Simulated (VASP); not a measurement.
Input of a VASP 6.6.1 run:

File INCAR:

```
PREC     = Accurate       # precision mode
ENCUT    = 520            # plane-wave cutoff, eV
EDIFF    = 1E-7           # SCF threshold, eV
ISMEAR   = 0              # smearing method
SIGMA    = 0.02           # smearing width, eV
LREAL    = False          # projectors in reciprocal space
LASPH    = True           # aspherical terms in the spheres
NELM     = 60             # most SCF steps
ALGO     = Normal         # electronic algorithm
ISIF     = 2              # what is computed and relaxed
LWAVE    = False          # write WAVECAR
LCHARG   = True           # write CHGCAR
GGA      = PE             # functional
LELF     = True           # ELF
LVHAR    = True         
NBANDS   = 38             # bands
```

Contents of KPOINTS:

```
regular mesh
0
Gamma
  8 4 6
```

POSCAR

```
Y3AlN4
1.0
    3.4223488072      0.0000000000     -0.0000109191
    0.0000000000      6.6837750314      0.0000000000
   -0.1239323774      0.0000000000      4.9516765791
Y Al N
3 1 4
Direct
    0.4967624848      0.7445607688      0.4864714914
    0.9641555837      0.0000000000      0.9901118977
    0.4967624848      0.2554392312      0.4864714914
    0.1734475169      0.5000000000      0.9372889022
    0.9785593165      0.0000000000      0.5035631092
    0.4409278918      0.2561450210      0.0132610040
    0.0084987982      0.5000000000      0.5695739889
    0.4409278918      0.7438549790      0.0132610040
```

Potentials or basis: VASP PAW PBE potentials, release 64 (Y_sv, Al, N).

The run is started by

```console
$ cat potpaw_PBE.64/Y_sv/POTCAR potpaw_PBE.64/Al/POTCAR potpaw_PBE.64/N/POTCAR > POTCAR
$ mpirun -np 1 vasp_std > vasp.out
```

What does it give for the largest force?

0.009 eV/Å.

What does it give for the band gap on the k mesh?

0.96 eV.

Predict the pressure.

-0.1 GPa.

Forces in eV/Å, atoms in the order of the input:
```
Y    0.000 -0.001 -0.005
Y    0.001  0.000 -0.001
Y    0.000  0.001 -0.005
Al   0.008  0.000 -0.003
N    0.000  0.000  0.003
N   -0.003 -0.003  0.004
N   -0.003  0.000  0.002
N   -0.003  0.003  0.004
```

A k mesh can miss the band edges.

Timing: the PBE single point behind this (8 atoms in its input) took 3.6 min on one MPI rank of Intel Xeon 6975P-C (Granite Rapids). The host was shared, so the time is rough.
